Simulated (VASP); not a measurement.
# GaN (v_r2.b) in VASP: single point with PBEsol+D3(BJ)

Aim: the single point of GaN (v_r2.b) with PBEsol+D3(BJ).

All numbers are computed with VASP 6.6.1; they aren't measurements. Logs are shortened: lines on timing, memory, paths and dates and some standing lists are left out, and cuts for length are marked.

## (1) The cell of the first run

The cell holds a slab with vacuum, 2 atoms: a = 3.151 Å, b = 3.151 Å, c = 21.340 Å, α = 90.00°, β = 90.00°, γ = 120.00°.

## (2) Single point, PBEsol+D3(BJ)

INCAR reads:

```
PREC = Accurate ; ENCUT = 520
EDIFF = 1E-6 ; ISMEAR = 0
SIGMA = 0.04 ; LREAL = False
LASPH = True ; NELM = 120
ALGO = Normal ; ISIF = 2
LWAVE = False ; LCHARG = False
LDIPOL = True ; IDIPOL = 3
DIPOL = 0.5 0.5 0.654 ; GGA = PS
IVDW = 12 ; NBANDS = 16
GGA_COMPAT = False ; NELMDL = -8
```

KPOINTS reads:

```
regular mesh
0
Gamma
  12 12 1
```

POSCAR reads:

```
GaN
1.0
    3.1512732020      0.0000000000      0.0000000000
   -1.5756366010      2.7290826472      0.0000000000
    0.0000000000      0.0000000000     21.3400000000
Ga N
1 1
Direct
    0.3333333333      0.6666666667      0.6531638349
    0.6666666667      0.3333333333      0.6542801844
```

Potentials or basis: VASP PAW PBE potentials, release 64 (Ga_d, N).

The run is started by

```bash
> cat potpaw_PBE.64/Ga_d/POTCAR potpaw_PBE.64/N/POTCAR > POTCAR
> mpirun -np 1 vasp_std > vasp.out
```

OUTCAR:

```text
PREC = Accurate
   ENCUT = 520
   EDIFF = 1E-6
   ISMEAR = 0
   LREAL = False
   LASPH = True
   NELM = 120
   ISIF = 2
   GGA = PS
   IVDW = 12
   NELMDL = -8
 IVDW          = 12

 ion  position               nearest neighbor table
   1  0.333  0.667  0.653-   2 1.82   2 1.82   2 1.82
   2  0.667  0.333  0.654-   1 1.82   1 1.82   1 1.82

  LATTYP: Found a hexagonal cell.
 ALAT       =     3.1512732020
 C/A-ratio  =     6.7718660465

  Lattice vectors:

 A1 = (   3.1512732020,   0.0000000000,   0.0000000000)
 A2 = (  -1.5756366010,   2.7290826472,   0.0000000000)
 A3 = (   0.0000000000,   0.0000000000,  21.3400000000)

Analysis of symmetry for initial positions (statically):
=====================================================================
 Subroutine PRICEL returns:
 Original cell was already a primitive cell.

 Routine SETGRP: Setting up the symmetry group for a
 hexagonal supercell.

 Subroutine GETGRP returns: Found  6 space group operations
 (whereof  6 operations were pure point group operations)
 out of a pool of 24 trial point group operations.

The static configuration has the point symmetry C_3v.

Analysis of symmetry for dynamics (positions and initial velocities):
=====================================================================
 Subroutine PRICEL returns:
 Original cell was already a primitive cell.

 Routine SETGRP: Setting up the symmetry group for a
 hexagonal supercell.

 Subroutine GETGRP returns: Found  6 space group operations
 (whereof  6 operations were pure point group operations)
 out of a pool of 24 trial point group operations.

The dynamic configuration has the point symmetry C_3v.

 Subroutine INISYM returns: Found  6 space group operations
 (whereof  6 operations are pure point group operations),
 and found     1 'primitive' translations

----------------------------------------------------------------------------------------

                                     Primitive cell

  volume of cell :     183.5258

  direct lattice vectors                    reciprocal lattice vectors
     3.151273202  0.000000000  0.000000000     0.317332055  0.183211747  0.000000000
    -1.575636601  2.729082647  0.000000000     0.000000000  0.366423494  0.000000000
     0.000000000  0.000000000 21.340000000     0.000000000  0.000000000  0.046860356

  length of vectors
     3.151273202  3.151273202 21.340000000     0.366423494  0.366423494  0.046860356

  position of ions in fractional coordinates (direct lattice)
     0.333333333  0.666666667  0.653163835
     0.666666667  0.333333333  0.654280184

  ion indices of the primitive-cell ions
   primitive index   ion index
                 1           1
                 2           2

----------------------------------------------------------------------------------------

 KPOINTS: regular mesh

Automatic generation of k-mesh.
 Grid dimensions read from file:
 generate k-points for:   12   12    1

 Generating k-lattice:

  Cartesian coordinates                     Fractional coordinates (reciprocal lattice)
     0.026444338  0.015267646  0.000000000     0.083333333 -0.000000000  0.000000000
     0.000000000  0.030535291  0.000000000     0.000000000  0.083333333  0.000000000
     0.000000000  0.000000000  0.046860356     0.000000000  0.000000000  1.000000000

  Length of vectors
     0.030535291  0.030535291  0.046860356

  Shift w.r.t. Gamma in fractional coordinates (k-lattice)
     0.000000000  0.000000000  0.000000000

 Subroutine IBZKPT returns following result:
 ===========================================

 Found     19 irreducible k-points:

 Following reciprocal coordinates:
            Coordinates               Weight
  0.000000  0.000000  0.000000      1.000000
  0.083333  0.000000  0.000000      6.000000
  0.166667  0.000000  0.000000      6.000000
  0.250000  0.000000  0.000000      6.000000
  0.333333  0.000000  0.000000      6.000000
  0.416667  0.000000  0.000000      6.000000
[... 11 lines left out ...]
  0.333333  0.250000  0.000000     12.000000
  0.333333  0.333333  0.000000      2.000000
   k-points           NKPTS =     19   k-points in BZ     NKDIM =     19   number of bands    NBANDS=     16
   number of dos      NEDOS =    301   number of ions     NIONS =      2
   total plane-waves  NPLWV =  92160
   dimension x,y,z NGX =    24 NGY =   24 NGZ =  160
   dimension x,y,z NGXF=    48 NGYF=   48 NGZF=  320
   ions per type =               1   1
   NGX,Y,Z   is equivalent  to a cutoff of  12.66, 12.66, 12.46 a.u.
   NGXF,Y,Z  is equivalent  to a cutoff of  25.32, 25.32, 24.93 a.u.
 SYSTEM =  unknown system
   PREC   = accura    normal or accurate (medium, high low for compatibility)
   ISTART =      0    job   : 0-new  1-cont  2-samecut
   ICHARG =      2    charge: 1-file 2-atom 10-const
   ISPIN  =      1    spin polarized calculation?
   LNONCOLLINEAR =      F non collinear calculations
   LSORBIT =      F    spin-orbit coupling
   LASPH  =      T    aspherical Exc in radial PAW
   ENCUT  =  520.0 eV  38.22 Ry    6.18 a.u.   5.86  5.86 39.68*2*pi/ulx,y,z
   NELM   =    120;   NELMIN=  2; NELMDL= -8     # of ELM steps
   EDIFF  = 0.1E-05   stopping-criterion for ELM
   LREAL  =      F    real-space projection
   EDIFFG = 0.1E-04   stopping-criterion for IOM
   NSW    =      0    number of steps for IOM
   IBRION =     -1    ionic relax: 0-MD 1-quasi-New 2-CG
   NFREE  =      0    steps in history (QN), initial steepest desc. (CG)
   ISIF   =      2    stress and relaxation
   ISYM   =      2    0-nonsym 1-usesym 2-fastsym
   POTIM  = 0.5000    time-step for ionic-motion
   TEBEG  =    0.0;   TEEND  =   0.0 temperature during run
   PSTRESS=    0.0 pullay stress
   NELECT =      18.0000    total number of electrons
   NUPDOWN=      -1.0000    fix difference up-down
   EMIN   =  10.00;   EMAX   =-10.00  energy-range for DOS
   EFERMI =   0.00;   METHOD = LEGACY
   ISMEAR =     0;   SIGMA  =   0.04  broadening in eV -4-tet -1-fermi 0-gaus
   EFERMI_NEDOS =   21; number of points for ismear=-14 and -15
   IALGO  =     38    algorithm
   IMIX   =      4    mixing-type and parameters
     AMIX     =   0.40;   BMIX     =  1.00
     AMIX_MAG =   1.60;   BMIX_MAG =  1.00
  volume/ion in A,a.u.               =      91.76       619.25
  Fermi-wavevector in a.u.,A,eV,Ry     =   0.754976  1.426698  7.755173  0.569989
  Thomas-Fermi vector in A             =   1.852766
   LORBIT       =      0    0 simple, 1 ext, 2 COOP (PROOUT), +10 PAW based schemes
   GGA     = PS    functional components
   LHFCALC =     F    Hartree Fock is set to
   AEXX    =    0.0000 exact exchange contribution
   IVDW    =    12    specifies the selected vdW correction
   LEPSILON=     F    determine dielectric tensor
   LRPA    =     F    only Hartree local field effects (RPA)
 non-spin polarized calculation
 Gauss-broadening in eV      SIGMA  =   0.04
  energy-cutoff  :      520.00
  volume of cell :      183.53
 maximum number of plane-waves:      4986
 NGX is ok and might be reduce to    24
   NGX = 11   NGY = 11   NGZ = 79

 dipolmoment           0.000000      0.000000     -0.000000 electrons x Angstroem

 number of electron      18.0000006 magnetization

 dipolmoment           0.000000      0.000000      0.006926 electrons x Angstroem

 Free energy of the ion-electron system (eV)
  ---------------------------------------------------
  ext. energy  EPLUGINS =         0.00000000
  ---------------------------------------------------
  free energy    TOTEN  =       -12.24485837 eV

  energy without entropy =      -12.24485837  energy(sigma->0) =      -12.24485837

 E-fermi :  -3.8942     XC(G=0):  -2.0812

 val. band max:       -4.1145773031   @ k =   0.3333   0.3333   0.0000
 cond. band min:      -1.6113530181   @ k =   0.0000   0.0000   0.0000
 fundamental gap:      2.5032242850
 Fermi energy:        -3.8941580705

 k-point     1 :       0.0000    0.0000    0.0000
  band No.  band energies     occupation
      1     -19.5976      2.00000
      2     -17.4025      2.00000
      3     -17.4025      2.00000
      4     -17.0677      2.00000
      5     -17.0676      2.00000
      6     -16.4222      2.00000
[... 8 lines left out ...]
     15       3.0687      0.00000
     16       3.4161      0.00000

 k-point     2 :       0.0833    0.0000    0.0000
  band No.  band energies     occupation
      1     -19.5368      2.00000
      2     -17.4043      2.00000
      3     -17.3794      2.00000
      4     -17.0782      2.00000
      5     -17.0691      2.00000
      6     -16.3883      2.00000
[... 8 lines left out ...]
     15       3.2323      0.00000
     16       3.4881      0.00000

 k-point     3 :       0.1667    0.0000    0.0000
  band No.  band energies     occupation
      1     -19.3738      2.00000
      2     -17.4012      2.00000
      3     -17.3151      2.00000
      4     -17.1066      2.00000
      5     -17.0732      2.00000
      6     -16.2804      2.00000
[... 8 lines left out ...]
     15       3.6794      0.00000
     16       3.7008      0.00000

 k-point     4 :       0.2500    0.0000    0.0000
  band No.  band energies     occupation
      1     -19.1653      2.00000
      2     -17.3760      2.00000
      3     -17.2245      2.00000
      4     -17.1443      2.00000
      5     -17.0786      2.00000
      6     -16.0786      2.00000
[... 8 lines left out ...]
     15       4.0614      0.00000
     16       4.2395      0.00000
[... 229 lines left out ...]
 k-point    17 :       0.2500    0.2500    0.0000
  band No.  band energies     occupation
      1     -18.8128      2.00000
      2     -17.3344      2.00000
      3     -17.1936      2.00000
      4     -17.1134      2.00000
      5     -17.0518      2.00000
      6     -15.2110      2.00000
[... 8 lines left out ...]
     15       5.7248      0.00000
     16       5.8024      0.00000

 k-point    18 :       0.3333    0.2500    0.0000
  band No.  band energies     occupation
      1     -18.7594      2.00000
      2     -17.3171      2.00000
      3     -17.1981      2.00000
      4     -17.1235      2.00000
      5     -17.0391      2.00000
      6     -14.9256      2.00000
[... 8 lines left out ...]
     15       6.5941      0.00000
     16       6.7374      0.00000

 k-point    19 :       0.3333    0.3333    0.0000
  band No.  band energies     occupation
      1     -18.7369      2.00000
      2     -17.3178      2.00000
      3     -17.1951      2.00000
      4     -17.1319      2.00000
      5     -17.0393      2.00000
      6     -14.8057      2.00000
[... 8 lines left out ...]
     15       7.4110      0.00000
     16       7.7703      0.00000

------------------------ aborting loop because EDIFF is reached ----------------------------------------

 vacuum level on the upper side and lower side of the slab       (xc-potential included)         0.066        -0.076

 Edisp (eV)   -0.13361

 E8    (eV) :    -0.0872

  FORCE on cell =-STRESS in cart. coord.  units (eV):
  Direction    XX          YY          ZZ          XY          YZ          ZX
  --------------------------------------------------------------------------------------
  -------------------------------------------------------------------------------------
  Total       0.89872     0.89872    -0.01536     0.00000     0.00000     0.00000
  in kB       7.84585     7.84585    -0.13405     0.00000     0.00000     0.00000
  external pressure =        5.19 kB  Pullay stress =        0.00 kB

 VOLUME and BASIS-vectors are now :
 -----------------------------------------------------------------------------
  energy-cutoff  :      520.00
  volume of cell :      183.53
      direct lattice vectors                 reciprocal lattice vectors
     3.151273202  0.000000000  0.000000000     0.317332055  0.183211747  0.000000000
    -1.575636601  2.729082647  0.000000000     0.000000000  0.366423494  0.000000000
     0.000000000  0.000000000 21.340000000     0.000000000  0.000000000  0.046860356

 POSITION                                       TOTAL-FORCE (eV/Angst)
 -----------------------------------------------------------------------------------
     -0.00000      1.81939     13.93852         0.000000      0.000000      0.085888
      1.57564      0.90969     13.96234        -0.000000     -0.000000     -0.085888
 -----------------------------------------------------------------------------------
    total drift:                                0.000006     -0.000002      0.000087

  FREE ENERGIE OF THE ION-ELECTRON SYSTEM (eV)
  ---------------------------------------------------
  free  energy   TOTEN  =       -12.3784687326 eV

  energy  without entropy=      -12.3784687326  energy(sigma->0) =      -12.37846873

 vacuum level on the upper side and lower side of the slab         1.329         1.182
```

It took 2 min on 1 thread of Intel Xeon Platinum 8559C (Emerald Rapids), shared host; peak memory 0.3 GiB.

Results:

| Property | Result |
| --- | --- |
| Free energy | -12.3785 eV |
| Largest force | 0.086 eV/Å |
| Band gap on the k mesh | 2.50 eV, indirect (least direct gap 2.68 eV) |
| Dispersion energy per atom | -0.067 eV |

Forces on the atoms (eV/Å):
```
Ga   0.000  0.000  0.086
N    0.000  0.000 -0.086
```

Levels at points of the mesh, in eV from the valence-band top:
| k point | band 7 | band 8 | band 9 | band 10 | band 11 | band 12 |
| --- | --- | --- | --- | --- | --- | --- |
| (0.00, 0.00, 0.00) | -2.78 | -0.17 | -0.17 | 2.50 | 4.93 | 5.28 |
| (0.50, 0.00, 0.00) | -6.26 | -2.13 | -0.37 | 4.84 | 5.59 | 8.52 |

Caveat: the PAW data sets were made with another functional, which shifts forces and pressure a little.
